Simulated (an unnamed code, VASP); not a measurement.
# One calculation of AlRu, two programs

```
CELL_PARAMETERS angstrom
3.06639 0.00000 0.00000
0.00000 3.06639 0.00000
0.00000 0.00000 2.99160
ATOMIC_POSITIONS crystal
Al 0.00000 0.00000 0.00000
Ru 0.50000 0.50000 0.50000
```

Change from the starting cell: strain +0.025 along x and y, +0.000 along z, atoms carried along.

Alike in both runs: task single point; functional PBEsol; k mesh 16 × 16 × 16; occupations gaussian, width 0.15 eV; no spin polarisation.

|  | VASP | unnamed code |
| --- | --- | --- |
| version | VASP 6.6.1 | unnamed code |
| potentials or method | VASP PAW PBE potentials, release 64 (Al, Ru_pv) | scalar-relativistic, plane waves, PAW |
| plane-wave cutoff (eV) | 520 | 420 |
| valence electrons in the cell | 17 | 19 |

```tsv
	VASP	unnamed code	unnamed code less VASP
gap on the k mesh at the Fermi level (eV)	none	none	-
pressure (GPa)	-12.3	-12.2	+0.04
traceless stress, the component that is largest in VASP (GPa)	2.47	2.46	-0.011
```

VASP's potentials were made for PBE, not for PBEsol. A gap of «none» marks a metal or a gap that the smearing closes. VASP's potentials hold 17 valence electrons a cell and the unnamed code's 19, so a difference there can come from the potentials and not from the codes.

Time and hardware:

|  | VASP | unnamed code |
| --- | --- | --- |
| wall time | not given | 7.4 s |
| run on | 1 core | 1 thread |
| processor | Intel Xeon 6975P-C (Granite Rapids) | Intel Xeon at 2.7 GHz |
| launch command | `mpirun -np 1 vasp_std > vasp.out` | `dft run input.yaml --threads 1 --pin off --max-ram 2560MiB --backend cpu --events-out ev --progress --plain --runs-dir out` |

Each run was timed once on a shared host, so it is rough. A run may also have computed things that aren't shown. The unnamed code was a development build. These times show the scale of the cost.
